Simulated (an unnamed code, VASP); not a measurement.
**WS2: VASP beside the unnamed code**

```
CELL_PARAMETERS angstrom
3.15421 0.00000 0.00000
-1.57710 2.73162 0.00000
0.00000 0.00000 12.13990
ATOMIC_POSITIONS crystal
W 0.33333 0.66667 0.25000
W 0.66667 0.33333 0.75000
S 0.47179 0.73590 0.59335
S 0.80512 0.40256 0.09335
S 0.47179 0.73590 0.85277
S 0.80512 0.40256 0.35277
```

Change from the starting cell: all S atoms moved -0.500 Å, as atom 3 towards its neighbour atom 2 (W) at 2.407 Å.

Alike in both runs: task single point; functional PBE; dispersion D3(BJ); k mesh 12 × 12 × 4; occupations gaussian, width 0.05 eV; no spin polarisation.

```csv
,VASP,unnamed code
version,VASP 6.6.1,unnamed code
potentials or method,"VASP PAW PBE potentials, release 64 (W_sv, S)","scalar-relativistic, plane waves, PAW"
plane-wave cutoff (eV),520,420
valence electrons in the cell,52,52
```

|  | VASP | unnamed code | unnamed code less VASP |
| --- | --- | --- | --- |
| gap on the k mesh at the Fermi level (eV) | none | none | - |
| pressure (GPa) | 22.0 | 22.2 | +0.17 |
| traceless stress, the component that is largest in VASP (GPa) | -19.11 | -19.31 | -0.199 |
| rms of the force components (eV/Å) | 6.667 | 6.691 | +0.0238 |

Atom by atom the forces differ by 0.036 eV/Å (rms over components). A gap of «none» marks a metal or a gap that the smearing closes.

Neither program's run includes spin-orbit coupling.

How long it took:

|  | VASP | unnamed code |
| --- | --- | --- |
| wall time | not given | 43 s |
| run on | 1 core | 1 thread |
| processor | AMD EPYC 9R45 (Zen 5) | Intel Xeon Platinum 8259CL (Skylake/Cascade Lake) |
| launch command | `mpirun -np 1 vasp_std > vasp.out` | `dft run input.yaml --threads 1 --pin off --max-ram 2560MiB --backend cpu --events-out ev --progress --plain --runs-dir out` |

Each run was timed once on a shared host, so it is rough. A time includes anything else that the run computed. The unnamed code was a development build. These times show the scale of the cost.
